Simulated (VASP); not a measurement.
Here is a VASP 6.6.1 calculation.

INCAR

```
SYSTEM = NaPt
  PREC = Accurate
  ENCUT = 500
  EDIFF = 1E-6
  ISMEAR = -1
  SIGMA = 0.01
  LREAL = .False.
  LASPH = .True.
  NELM = 200
  ALGO = Normal
  ISIF = 2
  LWAVE = .False.
  LCHARG = .False.
  LNONCOLLINEAR = .True.
  MAGMOM = 0 0 0 0 0 0
  LORBIT = 11
  LSORBIT = .True.
  GGA_COMPAT = .False.
  LORBMOM = .True.
  LMAXMIX = 4
  NBANDS = 29
```

KPOINTS

```
Automatic mesh
0
Gamma
  9 9 5
  0 0 0
```

Contents of POSCAR:

```
NaPt
1.0
    2.8509700000      0.0000000000      0.0000000000
   -1.4254800000      2.4690100000      0.0000000000
    0.0000000000      0.0000000000      4.8898300000
Na Pt
1 1
Direct
    0.6666666667      0.3333333333      0.5000000000
    0.3333333333      0.6666666667      0.0000000000
```

Potentials or basis: VASP PAW LDA potentials, release 64 (Na_pv, Pt).

Run with:

```sh
$ cat potpaw_LDA.64/Na_pv/POTCAR potpaw_LDA.64/Pt/POTCAR > POTCAR
$ mpirun -np 1 vasp_ncl > vasp.out
```

Task: Predict the pressure.

Result: -8.3 GPa.

Task: Predict the net moment.

Result: 0.00 μB per cell.

Stress tensor (GPa, compression positive):
```
-10.04   0.00   0.00
  0.00 -10.04   0.00
  0.00   0.00  -4.94
```

Caveat: the stress differs along the axes, from -10 to -5 GPa.

The LDA single point with spin-orbit coupling behind this (2 atoms in its input) took 2.5 min on one MPI rank of Intel Xeon 8481C. The host was shared with other jobs, which can slow a run.
